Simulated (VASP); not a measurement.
# ZrS in VASP: notebook

Runs on ZrS. Level: r2SCAN. Tasks: single point.

All numbers are computed with VASP 6.6.1; they aren't measurements. Logs are shortened: lines on timing, memory, paths and dates and some standing lists are left out, and cuts for length are marked.

## Step 1: The cell of the first run

The structure is cubic, space group Fm-3m (No. 225). Conventional cell: a = 5.225 Å, b = 5.225 Å, c = 5.225 Å, α = 90.00°, β = 90.00°, γ = 90.00°. Within 3.4 Å of Zr (site symmetry m-3m) lie 6 S at 2.61 Å. S (site symmetry m-3m) has 6 Zr at 2.61 Å within 3.4 Å.

## Step 2: Single point, r2SCAN

POSCAR

```
ZrS
1.0
    0.0000000000      2.6124644613      2.6124644613
    2.6124644613      0.0000000000      2.6124644613
    2.6124644613      2.6124644613      0.0000000000
Zr S
1 1
Direct
    0.0000000000      0.0000000000      0.0000000000
    0.5000000000      0.5000000000      0.5000000000
```

INCAR.step1

```
SYSTEM = ZrS
PREC = Accurate
ENCUT = 520
ISMEAR = 0
SIGMA = 0.1
LREAL = .FALSE.
LASPH = .TRUE.
NELM = 100
NBANDS = 16
GGA = PE
ALGO = Normal
EDIFF = 1E-4
LWAVE = .TRUE.
LCHARG = .FALSE.
```

INCAR.step2

```
SYSTEM = ZrS
PREC = Accurate
ENCUT = 520
EDIFF = 1E-6
ISMEAR = 0
SIGMA = 0.1
LREAL = .FALSE.
LASPH = .TRUE.
NELM = 100
ALGO = Normal
ISIF = 2
LWAVE = .FALSE.
LCHARG = .FALSE.
METAGGA = R2SCAN
LMIXTAU = .TRUE.
NBANDS = 16
ISTART = 1
```

KPOINTS

```
Automatic mesh
0
G
  14 14 14
  0 0 0
```

Potentials or basis: VASP PAW PBE potentials, release 64 (Zr_sv, S).

Launch:

```console
$ cat potpaw_PBE.64/Zr_sv/POTCAR potpaw_PBE.64/S/POTCAR > POTCAR
$ cp INCAR.step1 INCAR
$ mpirun -np 1 vasp_std > vasp.out
$ cp INCAR.step2 INCAR
$ mpirun -np 1 vasp_std > vasp.out
```

OUTCAR:

```text
SYSTEM = ZrS
   PREC = Accurate
   ENCUT = 520
   EDIFF = 1E-6
   ISMEAR = 0
   LREAL = .FALSE.
   LASPH = .TRUE.
   NELM = 100
   ISIF = 2
   METAGGA = R2SCAN
   ISTART = 1

 ion  position               nearest neighbor table
   1  0.000  0.000  0.000-   2 2.61   2 2.61   2 2.61   2 2.61   2 2.61   2 2.61
   2  0.500  0.500  0.500-   1 2.61   1 2.61   1 2.61   1 2.61   1 2.61   1 2.61

  LATTYP: Found a face centered cubic cell.
 ALAT       =     5.2249289226

  Lattice vectors:

 A1 = (   0.0000000000,   2.6124644613,   2.6124644613)
 A2 = (   2.6124644613,   0.0000000000,   2.6124644613)
 A3 = (   2.6124644613,   2.6124644613,   0.0000000000)

Analysis of symmetry for initial positions (statically):
=====================================================================
 Subroutine PRICEL returns:
 Original cell was already a primitive cell.

 Routine SETGRP: Setting up the symmetry group for a
 face centered cubic supercell.

 Subroutine GETGRP returns: Found 48 space group operations
 (whereof 48 operations were pure point group operations)
 out of a pool of 48 trial point group operations.

The static configuration has the point symmetry O_h .

Analysis of symmetry for dynamics (positions and initial velocities):
=====================================================================
 Subroutine PRICEL returns:
 Original cell was already a primitive cell.

 Routine SETGRP: Setting up the symmetry group for a
 face centered cubic supercell.

 Subroutine GETGRP returns: Found 48 space group operations
 (whereof 48 operations were pure point group operations)
 out of a pool of 48 trial point group operations.

The dynamic configuration has the point symmetry O_h .

 Subroutine INISYM returns: Found 48 space group operations
 (whereof 48 operations are pure point group operations),
 and found     1 'primitive' translations

----------------------------------------------------------------------------------------

                                     Primitive cell

  volume of cell :      35.6600

  direct lattice vectors                    reciprocal lattice vectors
     0.000000000  2.612464461  2.612464461    -0.191390163  0.191390163  0.191390163
     2.612464461  0.000000000  2.612464461     0.191390163 -0.191390163  0.191390163
     2.612464461  2.612464461  0.000000000     0.191390163  0.191390163 -0.191390163

  length of vectors
     3.694582672  3.694582672  3.694582672     0.331497487  0.331497487  0.331497487

  position of ions in fractional coordinates (direct lattice)
     0.000000000  0.000000000  0.000000000
     0.500000000  0.500000000  0.500000000

  ion indices of the primitive-cell ions
   primitive index   ion index
                 1           1
                 2           2

----------------------------------------------------------------------------------------

 KPOINTS: Automatic mesh

Automatic generation of k-mesh.
 Grid dimensions read from file:
 generate k-points for:   14   14   14

 Generating k-lattice:

  Cartesian coordinates                     Fractional coordinates (reciprocal lattice)
    -0.013670726  0.013670726  0.013670726     0.071428571  0.000000000  0.000000000
     0.013670726 -0.013670726  0.013670726     0.000000000  0.071428571  0.000000000
     0.013670726  0.013670726 -0.013670726     0.000000000  0.000000000  0.071428571

  Length of vectors
     0.023678392  0.023678392  0.023678392

  Shift w.r.t. Gamma in fractional coordinates (k-lattice)
     0.000000000  0.000000000  0.000000000

 Subroutine IBZKPT returns following result:
 ===========================================

 Found    104 irreducible k-points:

 Following reciprocal coordinates:
            Coordinates               Weight
  0.000000  0.000000  0.000000      1.000000
  0.071429  0.000000  0.000000      8.000000
  0.142857  0.000000  0.000000      8.000000
  0.214286  0.000000  0.000000      8.000000
  0.285714  0.000000  0.000000      8.000000
  0.357143  0.000000  0.000000      8.000000
[... 16 lines left out ...]
  0.214286  0.142857  0.000000     24.000000
  0.285714  0.142857  0.000000     24.000000
 [... further k-points ...]
   k-points           NKPTS =    104   k-points in BZ     NKDIM =    104   number of bands    NBANDS=     16
   number of dos      NEDOS =    301   number of ions     NIONS =      2
   total plane-waves  NPLWV =  21952
   dimension x,y,z NGX =    28 NGY =   28 NGZ =   28
   dimension x,y,z NGXF=    56 NGYF=   56 NGZF=   56
   ions per type =               1   1
   NGX,Y,Z   is equivalent  to a cutoff of  12.60, 12.60, 12.60 a.u.
   NGXF,Y,Z  is equivalent  to a cutoff of  25.20, 25.20, 25.20 a.u.
 SYSTEM =  ZrS
   PREC   = accura    normal or accurate (medium, high low for compatibility)
   ISTART =      1    job   : 0-new  1-cont  2-samecut
   ICHARG =      0    charge: 1-file 2-atom 10-const
   ISPIN  =      1    spin polarized calculation?
   LNONCOLLINEAR =      F non collinear calculations
   LSORBIT =      F    spin-orbit coupling
   LASPH  =      T    aspherical Exc in radial PAW
   ENCUT  =  520.0 eV  38.22 Ry    6.18 a.u.   6.87  6.87  6.87*2*pi/ulx,y,z
   NELM   =    100;   NELMIN=  2; NELMDL=  0     # of ELM steps
   EDIFF  = 0.1E-05   stopping-criterion for ELM
   LREAL  =      F    real-space projection
   EDIFFG = 0.1E-04   stopping-criterion for IOM
   NSW    =      0    number of steps for IOM
   IBRION =     -1    ionic relax: 0-MD 1-quasi-New 2-CG
   NFREE  =      0    steps in history (QN), initial steepest desc. (CG)
   ISIF   =      2    stress and relaxation
   ISYM   =      2    0-nonsym 1-usesym 2-fastsym
   POTIM  = 0.5000    time-step for ionic-motion
   TEBEG  =    0.0;   TEEND  =   0.0 temperature during run
   PSTRESS=    0.0 pullay stress
   NELECT =      18.0000    total number of electrons
   NUPDOWN=      -1.0000    fix difference up-down
   EMIN   =  10.00;   EMAX   =-10.00  energy-range for DOS
   EFERMI =   0.00;   METHOD = LEGACY
   ISMEAR =     0;   SIGMA  =   0.10  broadening in eV -4-tet -1-fermi 0-gaus
   EFERMI_NEDOS =   21; number of points for ismear=-14 and -15
   IALGO  =     38    algorithm
   IMIX   =      4    mixing-type and parameters
     AMIX     =   0.40;   BMIX     =  1.00
     AMIX_MAG =   1.60;   BMIX_MAG =  1.00
  volume/ion in A,a.u.               =      17.83       120.32
  Fermi-wavevector in a.u.,A,eV,Ry     =   1.303483  2.463225 23.117212  1.699067
  Thomas-Fermi vector in A             =   2.434482
   LORBIT       =      0    0 simple, 1 ext, 2 COOP (PROOUT), +10 PAW based schemes
   METAGGA = R2SCAN    functional components
   LHFCALC =     F    Hartree Fock is set to
   AEXX    =    0.0000 exact exchange contribution
   IVDW    =     0    specifies the selected vdW correction
   LEPSILON=     F    determine dielectric tensor
   LRPA    =     F    only Hartree local field effects (RPA)
 non-spin polarized calculation
 Gauss-broadening in eV      SIGMA  =   0.10
  energy-cutoff  :      520.00
  volume of cell :       35.66
 maximum number of plane-waves:       982
   NGX = 13   NGY = 13   NGZ = 13

 number of electron      17.9999999 magnetization

 Free energy of the ion-electron system (eV)
  ---------------------------------------------------
  ext. energy  EPLUGINS =         0.00000000
  ---------------------------------------------------
  free energy    TOTEN  =       -33.88499377 eV

  energy without entropy =      -33.87746337  energy(sigma->0) =      -33.88122857

 E-fermi :  11.1292     XC(G=0): -12.0410

 val. band max:       11.1235344096   @ k =   0.2857   0.2857   0.0000
 cond. band min:      11.1340968121   @ k =  -0.2857   0.4286   0.2143
 fundamental gap:      0.0105624024
 Fermi energy:        11.1292011517

 k-point     1 :       0.0000    0.0000    0.0000
  band No.  band energies     occupation
      1     -40.7266      2.00000
      2     -18.0082      2.00000
      3     -18.0082      2.00000
      4     -18.0082      2.00000
      5      -5.7514      2.00000
      6       7.1241      2.00000
[... 8 lines left out ...]
     15      18.8211      0.00000
     16      23.7403      0.00000

 k-point     2 :       0.0714    0.0000    0.0000
  band No.  band energies     occupation
      1     -40.7252      2.00000
      2     -18.0281      2.00000
      3     -18.0098      2.00000
      4     -18.0098      2.00000
      5      -5.6827      2.00000
      6       6.7366      2.00000
[... 8 lines left out ...]
     15      19.0382      0.00000
     16      23.3262      0.00000

 k-point     3 :       0.1429    0.0000    0.0000
  band No.  band energies     occupation
      1     -40.7211      2.00000
      2     -18.0830      2.00000
      3     -18.0143      2.00000
      4     -18.0143      2.00000
      5      -5.4860      2.00000
      6       5.8793      2.00000
[... 8 lines left out ...]
     15      19.5323      0.00000
     16      22.5491      0.00000

 k-point     4 :       0.2143    0.0000    0.0000
  band No.  band energies     occupation
      1     -40.7152      2.00000
      2     -18.1610      2.00000
      3     -18.0207      2.00000
      4     -18.0207      2.00000
      5      -5.1880      2.00000
      6       4.9061      2.00000
[... 8 lines left out ...]
     15      19.6825      0.00000
     16      21.5960      0.00000

 k-point     5 :       0.2857    0.0000    0.0000
  band No.  band energies     occupation
      1     -40.7086      2.00000
      2     -18.2457      2.00000
      3     -18.0278      2.00000
      4     -18.0278      2.00000
      5      -4.8330      2.00000
      6       3.9888      2.00000
[... 8 lines left out ...]
     15      19.6610      0.00000
     16      20.2646      0.00000

 k-point     6 :       0.3571    0.0000    0.0000
  band No.  band energies     occupation
      1     -40.7027      2.00000
      2     -18.3204      2.00000
      3     -18.0342      2.00000
      4     -18.0341      2.00000
      5      -4.4834      2.00000
      6       3.2306      2.00000
[... 8 lines left out ...]
     15      18.9691      0.00000
     16      18.9691      0.00000

 k-point     7 :       0.4286    0.0000    0.0000
  band No.  band energies     occupation
      1     -40.6986      2.00000
      2     -18.3712      2.00000
      3     -18.0386      2.00000
      4     -18.0385      2.00000
      5      -4.2187      2.00000
      6       2.7208      2.00000
[... 8 lines left out ...]
     15      17.8880      0.00000
     16      17.8880      0.00000

 k-point     8 :       0.5000    0.0000    0.0000
  band No.  band energies     occupation
      1     -40.6971      2.00000
      2     -18.3892      2.00000
      3     -18.0401      2.00000
      4     -18.0401      2.00000
      5      -4.1185      2.00000
      6       2.5391      2.00000
[... 8 lines left out ...]
     15      17.1641      0.00000
     16      17.1641      0.00000

 k-point     9 :       0.0714    0.0714    0.0000
  band No.  band energies     occupation
      1     -40.7247      2.00000
      2     -18.0271      2.00000
      3     -18.0140      2.00000
      4     -18.0140      2.00000
      5      -5.6618      2.00000
      6       6.3957      2.00000
[... 8 lines left out ...]
     15      19.1139      0.00000
     16      23.1494      0.00000
[... 172 lines left out ...]
 k-point    19 :      -0.2143    0.0714    0.0000
  band No.  band energies     occupation
      1     -40.7120      2.00000
      2     -18.1909      2.00000
      3     -18.0405      2.00000
      4     -18.0177      2.00000
      5      -5.0409      2.00000
      6       4.4703      2.00000
[... 8 lines left out ...]
     15      19.6791      0.00000
     16      20.4949      0.00000

 k-point    20 :      -0.1429    0.0714    0.0000
  band No.  band energies     occupation
      1     -40.7182      2.00000
      2     -18.1137      2.00000
      3     -18.0309      2.00000
      4     -18.0119      2.00000
      5      -5.3486      2.00000
      6       5.3277      2.00000
[... 8 lines left out ...]
     15      19.7771      0.00000
     16      21.4142      0.00000

 k-point    21 :      -0.0714    0.0714    0.0000
  band No.  band energies     occupation
      1     -40.7228      2.00000
      2     -18.0551      2.00000
      3     -18.0200      2.00000
      4     -18.0091      2.00000
      5      -5.5734      2.00000
      6       6.1477      2.00000
[... 8 lines left out ...]
     15      19.3592      0.00000
     16      22.5137      0.00000

 k-point    22 :       0.1429    0.1429    0.0000
  band No.  band energies     occupation
      1     -40.7193      2.00000
      2     -18.0774      2.00000
      3     -18.0302      2.00000
      4     -18.0302      2.00000
      5      -5.4280      2.00000
      6       5.2065      2.00000
[... 8 lines left out ...]
     15      19.8810      0.00000
     16      21.9749      0.00000

 k-point    23 :       0.2143    0.1429    0.0000
  band No.  band energies     occupation
      1     -40.7149      2.00000
      2     -18.1261      2.00000
      3     -18.0406      2.00000
      4     -18.0366      2.00000
      5      -5.2429      2.00000
      6       4.6518      2.00000
[... 8 lines left out ...]
     15      20.2049      0.00000
     16      21.2732      0.00000

 k-point    24 :       0.2857    0.1429    0.0000
  band No.  band energies     occupation
      1     -40.7092      2.00000
      2     -18.1942      2.00000
      3     -18.0499      2.00000
      4     -18.0434      2.00000
      5      -4.9871      2.00000
      6       4.1272      2.00000
[... 8 lines left out ...]
     15      19.7203      0.00000
     16      20.3824      0.00000

 [... further k-points ...]

------------------------ aborting loop because EDIFF is reached ----------------------------------------

  FORCE on cell =-STRESS in cart. coord.  units (eV):
  Direction    XX          YY          ZZ          XY          YZ          ZX
  --------------------------------------------------------------------------------------
  -------------------------------------------------------------------------------------
  Total       -0.0076265     -0.0076265     -0.0076265      0.0000000     -0.0000000      0.0000000
  in kB       -0.3426533     -0.3426533     -0.3426533      0.0000000     -0.0000000      0.0000000
  external PRESSURE =      -0.3426533 kB  Pullay stress =       0.0000000 kB

 VOLUME and BASIS-vectors are now :
 -----------------------------------------------------------------------------
  energy-cutoff  :      520.00
  volume of cell :       35.66
      direct lattice vectors                 reciprocal lattice vectors
     0.000000000  2.612464461  2.612464461    -0.191390163  0.191390163  0.191390163
     2.612464461  0.000000000  2.612464461     0.191390163 -0.191390163  0.191390163
     2.612464461  2.612464461  0.000000000     0.191390163  0.191390163 -0.191390163

 POSITION                                       TOTAL-FORCE (eV/Angst)
 -----------------------------------------------------------------------------------
      0.00000      0.00000      0.00000         0.000000      0.000000      0.000000
      2.61246      2.61246      2.61246        -0.000000     -0.000000     -0.000000
 -----------------------------------------------------------------------------------
    total drift:                                0.000000      0.000000      0.000000

  FREE ENERGIE OF THE ION-ELECTRON SYSTEM (eV)
  ---------------------------------------------------
  free  energy   TOTEN  =       -33.8849937716 eV

  energy  without entropy=      -33.8774633705  energy(sigma->0) =      -33.88122857
```

Wall time 4.1 min (1 thread of Intel Xeon 8259CL, shared host); peak memory 0.21 GiB.

Results:

```
Free energy            : -33.8850 eV
Pressure               : 0.0 GPa
Band gap on the k mesh : zero (band 9 reaches 12.65 eV, above the bottom of band 10 at 9.66 eV)
```

Caveat: the PAW data sets were made with another functional, which shifts forces and pressure a little.

## Step 3: Single point, r2SCAN

This run uses another cell than the first one, of 17.87 Å³/atom, 1.002 times its volume.

POSCAR

```
ZrS
1.0
    0.0144824887      2.6176755445      2.6177200022
    2.6223843985      0.0106062698      2.6215962210
    2.6220917878      2.6212591526      0.0108988806
Zr S
1 1
Direct
    0.0356956899     -0.0184242582     -0.0417873917
    0.5356949941      0.4815767442      0.4582139271
```

INCAR.step1

```
PREC = Accurate
ENCUT = 520
ISMEAR = 0
SIGMA = 0.1
LREAL = False
LASPH = True
NELM = 60
NBANDS = 16
GGA = PE
ALGO = Normal
EDIFF = 1E-4
LWAVE = True
LCHARG = False
```

INCAR.step2

```
PREC = Accurate
ENCUT = 520
EDIFF = 1E-7
ISMEAR = 0
SIGMA = 0.1
LREAL = False
LASPH = True
NELM = 60
ALGO = Normal
ISIF = 2
LWAVE = False
LCHARG = True
METAGGA = R2SCAN
LMIXTAU = True
LELF = True
LVHAR = True
NBANDS = 16
ISTART = 1
```

KPOINTS

```
Automatic mesh
0
Gamma
  6 6 6
```

Potentials or basis: VASP PAW PBE potentials, release 64 (Zr_sv, S).

Launch:

```console
$ cat potpaw_PBE.64/Zr_sv/POTCAR potpaw_PBE.64/S/POTCAR > POTCAR
$ cp INCAR.step1 INCAR
$ mpirun -np 1 vasp_std > vasp.out
$ cp INCAR.step2 INCAR
$ mpirun -np 1 vasp_std > vasp.out
```

It took 3.8 min on 1 thread of Intel Xeon Platinum 8375C at 2.90GHz (Ice Lake), shared host; peak memory 0.2 GiB.

Results (log left out):

* Free energy: -33.8438 eV
* Pressure: 0.0 GPa
* Band gap on the k mesh: zero (band 9 reaches 12.58 eV, above the bottom of band 10 at 9.65 eV)

Levels at points of the mesh, in eV from the Fermi level:
```
           k point  band 7  band 8  band 9  band 10  band 11  band 12
(0.00, 0.00, 0.00)   -4.07   -4.06   -1.60    -1.53    -1.51    -0.79
(0.50, 0.00, 0.00)   -6.61   -6.57    1.40     1.46     1.80     1.99
(0.00, 0.50, 0.00)   -6.61   -6.55    1.38     1.46     1.79     2.00
(0.50, 0.50, 0.00)   -5.07   -5.03   -3.69     0.45     2.32     2.32
(0.00, 0.00, 0.50)   -6.61   -6.56    1.38     1.46     1.79     2.00
(0.50, 0.00, 0.50)   -5.07   -5.03   -3.69     0.45     2.32     2.32
(0.00, 0.50, 0.50)   -5.06   -5.04   -3.69     0.44     2.32     2.32
(0.50, 0.50, 0.50)   -6.55   -6.53    1.38     1.41     1.75     2.03
```

Caveat: the PAW data sets were made with another functional, which shifts forces and pressure a little.
